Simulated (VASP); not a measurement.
Wanted: the native input for a VASP 6.6.1 run.

| Item | Value |
| --- | --- |
| Task | single point |
| Functional | LDA |
| Potentials or basis | VASP PAW LDA potentials, release 64 (Ru_pv) |
| Cutoff | 520 eV |
| k mesh | 15 × 15 × 1 |
| Occupations | gaussian, width 0.1 eV |
| Spin | no spin polarisation |
| Dipole correction | yes |
| Further INCAR settings | ALGO = Normal; EDIFF = 1e-06; NBANDS = 58 |

The structure of Ru lies in POSCAR:

```
Ru
1.0
    2.7023482493      0.0000000000      0.0000000000
   -1.3511741246      2.3403022337      0.0000000000
    0.0000000000      0.0000000000     27.7978965643
Ru
7
Direct
    0.6666666667      0.3333333333      0.2698045869
    0.3333333333      0.6666666667      0.3465363913
    0.6666666667      0.3333333333      0.4232681956
    0.3333333333      0.6666666667      0.5000000000
    0.6666666667      0.3333333333      0.5767318044
    0.3333333333      0.6666666667      0.6534636087
    0.6666666667      0.3333333333      0.7301954131
```

One way to write it, as run:

INCAR

```
SYSTEM = Ru
PREC     = Accurate       ! precision mode
ENCUT    = 520            ! plane-wave cutoff, eV
EDIFF    = 1E-6           ! SCF threshold, eV
ISMEAR   = 0              ! smearing method
SIGMA    = 0.1            ! smearing width, eV
LREAL    = .FALSE.        ! projectors in reciprocal space
LASPH    = .TRUE.         ! aspherical terms in the spheres
NELM     = 60             ! most SCF steps
ALGO     = Normal         ! electronic algorithm
ISIF     = 2              ! what is computed and relaxed
LWAVE    = .FALSE.        ! write WAVECAR
LCHARG   = .FALSE.        ! write CHGCAR
LDIPOL   = .TRUE.       
IDIPOL   = 3            
DIPOL    = 0.5 0.5 0.500
NBANDS   = 58             ! bands
```

KPOINTS

```
regular mesh
0
G
  15 15 1
  0 0 0
```

Potentials or basis: VASP PAW LDA potentials, release 64 (Ru_pv).

The run is started by

```sh
$ cat potpaw_LDA.64/Ru_pv/POTCAR > POTCAR
$ mpirun -np 1 vasp_std > vasp.out
```

Results of the run:

* Largest force: 1.181 eV/Å
* Band gap on the k mesh: zero (bands 49 and 50 overlap by 2.55 eV)

It took 9.8 min on 1 thread of Intel(R) Xeon(R) Platinum 8259CL CPU @ 2.50GHz (Skylake/Cascade Lake) (shared host), peak memory 0.34 GiB.
